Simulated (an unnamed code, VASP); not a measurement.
**Two plane-wave programs on WSe2**

The input INCAR:

```
SYSTEM = WSe2
ALGO     = Normal         ! electronic algorithm
EDIFF    = 1E-7           ! SCF threshold, eV
EDIFFG   = -0.01          ! ionic threshold
ENCUT    = 600            ! plane-wave cutoff, eV
GGA      = PE             ! functional
IBRION   = 2              ! ionic algorithm
ISIF     = 3              ! what is computed and relaxed
ISMEAR   = 0              ! smearing method
LASPH    = .TRUE.         ! aspherical terms in the spheres
LCHARG   = .FALSE.        ! write CHGCAR
LREAL    = .FALSE.        ! projectors in reciprocal space
LWAVE    = .FALSE.        ! write WAVECAR
NELM     = 80             ! most SCF steps
NSW      = 80             ! ionic steps
PREC     = Accurate       ! precision mode
SIGMA    = 0.02           ! smearing width, eV
```

File KPOINTS:

```
k-points
0
G
  9 9 9
  0 0 0
```

File POSCAR:

```
WSe2
1.0
    1.6788913373      0.9693083655      7.8731347503
   -1.6788913373      0.9693083655      7.8731347503
    0.0000000000     -1.9386167310      7.8731347503
W Se
1 2
Direct
    0.0006774479      0.0006774479      0.0006774479
    0.4040743059      0.4040743059      0.4040743059
    0.2639482462      0.2639482462      0.2639482462
```

Input for the unnamed code:

```yaml
crystal:
  lattice:
    - [1.6788913373, 0.9693083655, 7.8731347503]
    - [-1.6788913373, 0.9693083655, 7.8731347503]
    - [0.0, -1.938616731, 7.8731347503]
  atoms:
    - { symbol: W, position: [0.0006774479, 0.0006774479, 0.0006774479] }
    - { symbol: Se, position: [0.4040743059, 0.4040743059, 0.4040743059] }
    - { symbol: Se, position: [0.2639482462, 0.2639482462, 0.2639482462] }
basis:
  ecutwfc: 420
kpoints:
  mp_grid: { grid: [9, 9, 9] }
hamiltonian:
  xc: pbe
scf:
  occupations: { method: gaussian, width: 0.02 }
output:
  forces: true
  stress: true
  eigenvalues: true
relax:
  adjacent_minimum: "off"
  f_tol: 0.01
  max_steps: 60
  cell: { stress_tol: 0.1 }
```

Alike in both runs: task relaxation of cell and atoms; functional PBE; k mesh 9 × 9 × 9; occupations gaussian, width 0.02 eV; no spin polarisation.

```csv
,VASP,unnamed code
version,VASP 6.6.1,unnamed code
potentials or method,"VASP PAW PBE potentials, release 64 (W_sv, Se)","scalar-relativistic, plane waves, PAW"
plane-wave cutoff (eV),600,420
valence electrons in the cell,26,46
```

|  | VASP | unnamed code | unnamed code less VASP |
| --- | --- | --- | --- |
| gap on the k mesh at the Fermi level, each at its own relaxed structure (eV) | 1.54 | 1.55 | +0.006 |
| relaxed volume (Å³/atom) | 25.33 | 25.01 | -0.318 |
| relaxed length of the cell vector where the two differ most in proportion (Å) | 8.177 | 8.087 | -0.0898 |

VASP's potentials hold 26 valence electrons a cell and the unnamed code's 46, so a difference there can come from the potentials and not from the codes.

Spin-orbit coupling is off throughout.

How long it took:

|  | unnamed code | VASP |
| --- | --- | --- |
| wall time | 167 s | not given |
| run on | 1 thread | 1 core |
| processor | not recorded | Intel Xeon 6975P-C (Granite Rapids) |
| launch command | `dft run input.yaml --threads 1 --pin off --max-ram 1331MiB --backend cpu --events-out ev --progress --plain --runs-dir out` | `mpirun -np 1 vasp_std > vasp.out` |

Each time is that of a single run on a shared host, so it is rough. The unnamed code's time covers its whole relaxation, of 5 steps. The unnamed code was a development build.
